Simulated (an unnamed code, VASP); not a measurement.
**Two plane-wave programs on Ag**

```
CELL_PARAMETERS angstrom
0.00000 2.07399 2.07399
2.07399 0.00000 2.07399
2.07399 2.07399 0.00000
ATOMIC_POSITIONS crystal
Ag 0.00000 0.00000 0.00000
```

Alike in both runs: functional PBE; k mesh 18 × 18 × 18; occupations fermi-dirac, width 0.1 eV; no spin polarisation.

The unnamed code relaxed the structure, and its values are those at the end. VASP's run is a single point on that final structure, the one shown.

|  | VASP | unnamed code |
| --- | --- | --- |
| version | VASP 6.6.1 | unnamed code |
| potentials or method | VASP PAW PBE potentials, release 64 (Ag) | PAW with the unnamed code's default frozen-core files, scalar-relativistic |
| plane-wave cutoff (eV) | 520 | 420 |
| valence electrons in the cell | 11 | 19 |

VASP gave:

```
pressure (GPa) : -0.1
```

Task: Estimate the unnamed code's values.

Result: Pressure (GPa): 0.0.

The functional is the same, so the differences come from potentials, cutoffs and numerics. VASP's potentials hold 11 valence electrons a cell and the unnamed code's 19, so a difference there can come from the potentials and not from the codes.

Cost of the runs:

- unnamed code: 2.7 s of wall time on 2 threads of an Intel Xeon 6975P-C (Granite Rapids), started by `dft run input.yaml --threads 2 --pin off --max-ram 4096MiB --backend cpu --events-out ev --progress --plain --runs-dir out`.

Each time is that of a single run on a shared host, so it is rough. The unnamed code's time covers its whole relaxation, of 4 steps. The unnamed code was a development build. These times show the scale of the cost.
